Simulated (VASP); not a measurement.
Set up this calculation in VASP 6.6.1, as the native input.

```
Task                   : relaxation of cell and atoms
Functional             : PBE
Potentials or basis    : VASP PAW PBE potentials, release 64 (K_sv, C)
Cutoff                 : 600 eV
k mesh                 : 6 × 6 × 4
Occupations            : gaussian, width 0.2 eV
Spin                   : no spin polarisation
Dipole correction      : no
Further INCAR settings : ALGO = Normal; EDIFF = 1e-07; IBRION = 2; EDIFFG = -0.08; NSW = 36; ISIF = 3
```

The structure of KC lies in POSCAR:

```
KC
1.0
    3.4949522200      0.0000000000      0.0000000000
    0.0000000000      3.4949522200      0.0000000000
    0.0000000000      0.0000000000      4.5946440900
K C
1 1
Direct
    0.0000000000      0.0000000000      0.0000000000
    0.0000000000      0.0000000000      0.5000000000
```

The cell was generated, and may not be a known phase.

The input as run:

INCAR

```
ALGO     = Normal         # electronic algorithm
EDIFF    = 1E-7           # SCF threshold, eV
EDIFFG   = -0.08          # ionic threshold
ENCUT    = 600            # plane-wave cutoff, eV
GGA      = PE             # functional
GGA_COMPAT= False        
IBRION   = 2              # ionic algorithm
ISIF     = 3              # what is computed and relaxed
ISMEAR   = 0              # smearing method
LASPH    = True           # aspherical terms in the spheres
LCHARG   = False          # write CHGCAR
LREAL    = False          # projectors in reciprocal space
LWAVE    = False          # write WAVECAR
NELM     = 120            # most SCF steps
NELMIN   = 4            
NSW      = 36             # ionic steps
PREC     = Accurate       # precision mode
SIGMA    = 0.2            # smearing width, eV
```

KPOINTS

```
k-points
0
Gamma
  6 6 4
```

Potentials or basis: VASP PAW PBE potentials, release 64 (K_sv, C).

Run with:

```bash
$ cat potpaw_PBE.64/K_sv/POTCAR potpaw_PBE.64/C/POTCAR > POTCAR
$ mpirun -np 1 vasp_std > vasp.out
```

It gave:

| Item | Value |
| --- | --- |
| Relaxed volume | 24.36 Å³/atom |
| Relaxed cell | a = 3.062 Å, b = 3.062 Å, c = 5.196 Å, α = 90.00°, β = 90.00°, γ = 90.00° |
| Space group after relaxing (to 0.1 Å) | P4/mmm (No. 123) |
| Energy gained by relaxing | 232.5 meV/atom |
| Ionic steps | 11 |
| Pressure after relaxing | 0.0 GPa |
| Band gap on the k mesh | zero (an odd number of electrons rules out a gap without spin polarisation) |

Caveat: an odd number of electrons without spin polarisation forces a metal; a magnetic or distorted state may lie lower.

Wall time 2.4 min on 1 thread of Intel Xeon 8481C, with other jobs on the host, peak memory 0.2 GiB.
